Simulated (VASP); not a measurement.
Input of a VASP 6.6.1 run:

The input INCAR:

```
SYSTEM = HfIn4SiO6
PREC = Accurate
ENCUT = 600
EDIFF = 1E-7
ISMEAR = -1
SIGMA = 0.05
LREAL = .FALSE.
LASPH = .TRUE.
NELM = 80
ALGO = Normal
ISIF = 3
LWAVE = .FALSE.
LCHARG = .FALSE.
GGA = PE
IBRION = 2
NSW = 60
EDIFFG = -0.01
```

File KPOINTS:

```
Automatic mesh
0
G
  4 4 3
  0 0 0
```

Contents of POSCAR:

```
HfIn4SiO6
1.0
    2.7158500000     -4.7035700000      0.0083300000
    2.7158500000      4.7035700000      0.0083300000
   -1.8791500000      0.0000000000      7.4012700000
Hf In Si O
1 4 1 6
Direct
    0.7883500000      0.2116500000      0.0000000000
    0.6217500000      0.3782500000      0.5000000000
    0.4550200000      0.5449800000      0.0000000000
    0.2840700000      0.7159300000      0.5000000000
    0.9581400000      0.0418600000      0.5000000000
    0.1216800000      0.8783200000      0.0000000000
    0.0621900000      0.1141500000      0.8666600000
    0.8858500000      0.9378100000      0.1333400000
    0.7949000000      0.5378400000      0.8666300000
    0.4621600000      0.2051000000      0.1333700000
    0.1535200000      0.6287900000      0.1333300000
    0.3712100000      0.8464800000      0.8666700000
```

Potentials or basis: VASP PAW PBE potentials, release 64 (Hf_pv, In_d, Si, O).

Command:

```sh
$ cat potpaw_PBE.64/Hf_pv/POTCAR potpaw_PBE.64/In_d/POTCAR potpaw_PBE.64/Si/POTCAR potpaw_PBE.64/O/POTCAR > POTCAR
$ mpirun -np 1 vasp_std > vasp.out
```

Task: Predict the relaxed cell.

Result: a = 5.415 Å, b = 5.415 Å, c = 7.618 Å, α = 96.96°, β = 96.96°, γ = 120.00°.

Task: Estimate the relaxed volume.

Result: 15.64 Å³/atom.

Final structure:
```cif
data_structure
_symmetry_space_group_name_H-M 'P 1'
_symmetry_Int_Tables_number 1
_cell_length_a 5.4149
_cell_length_b 5.4149
_cell_length_c 7.6179
_cell_angle_alpha 96.956
_cell_angle_beta 96.956
_cell_angle_gamma 120.000
_cell_volume 187.68
loop_
_atom_site_label
_atom_site_type_symbol
_atom_site_fract_x
_atom_site_fract_y
_atom_site_fract_z
_atom_site_occupancy
Hf1 Hf 0.78829 0.21171 0.00000 1
In1 In 0.62115 0.37885 0.50000 1
In2 In 0.45494 0.54506 0.00000 1
In3 In 0.28531 0.71469 0.50000 1
In4 In 0.95757 0.04243 0.50000 1
Si1 Si 0.12163 0.87837 0.00000 1
O1 O 0.06010 0.11310 0.86593 1
O2 O 0.88690 0.93990 0.13407 1
O3 O 0.79538 0.53619 0.86591 1
O4 O 0.46381 0.20462 0.13409 1
O5 O 0.15151 0.62775 0.13396 1
O6 O 0.37225 0.84849 0.86604 1
```

Run time: the PBE cell relaxation behind this (12 atoms in its input) needed 19 min of wall time on one MPI rank of AMD EPYC 9R45 (Zen 5). The host was shared with other jobs.
